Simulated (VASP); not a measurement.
AlN:

```
CELL_PARAMETERS angstrom
3.12859 0.00000 0.00000
-1.56429 2.70944 0.00000
0.00000 0.00000 5.01696
ATOMIC_POSITIONS crystal
Al 0.66667 0.33333 0.49929
Al 0.33333 0.66667 0.99929
N 0.66667 0.33333 0.88071
N 0.33333 0.66667 0.38071
```

| Quantity | Value |
| --- | --- |
| Program | VASP 6.6.1 |
| Task | relaxation of cell and atoms |
| Functional | r2SCAN |
| Potentials or basis | VASP PAW PBE potentials, release 64 (Al, N) |
| Cutoff | 600 eV |
| k mesh | 12 × 12 × 6 |
| Occupations | gaussian, width 0.02 eV |
| Spin | no spin polarisation |

At the start: pressure -4.7 GPa; volume 10.63 Å³/atom.

Problem. Where does the relaxation end?

Solution. Over 7 steps the energy falls by 3.6 meV/atom and the volume is 10.39 Å³/atom (-2.3 %); space group P6_3mc (No. 186, to 0.1 Å) before and after.

Step by step:
```tsv
step	energy change (eV)	largest force (eV/Å)	pressure (GPa)	volume (Å³)
1	0.0000	0.0025	-4.71	42.53
2	-0.0001	0.0119	4.98	40.63
3	-0.0145	0.0049	-0.08	41.57
4	-0.0145	0.0051	0.02	41.55
5	-0.0145	0.0081	0.02	41.55
6	-0.0145	0.0089	0.03	41.55
7	-0.0145	0.0028	-0.02	41.55
```

Final structure:
```xyz
4
Lattice="3.1053 0.0000 0.0000 -1.5527 2.6893 0.0000 0.0000 0.0000 4.9758" Properties=species:S:1:pos:R:3 pbc="T T T"
Al    1.5527    0.8964    2.4836
Al    0.0000    1.7929    4.9715
N     1.5527    0.8964    4.3829
N     0.0000    1.7929    1.8951
```

Caveat: the PAW data sets were made with another functional, which shifts forces and pressure a little.

The r2SCAN cell relaxation behind this (4 atoms in its input) took 13 min on one MPI rank of AMD EPYC 9R14 (Zen 4). Launch command: `mpirun -np 1 vasp_std > vasp.out`. The host was shared with other jobs.
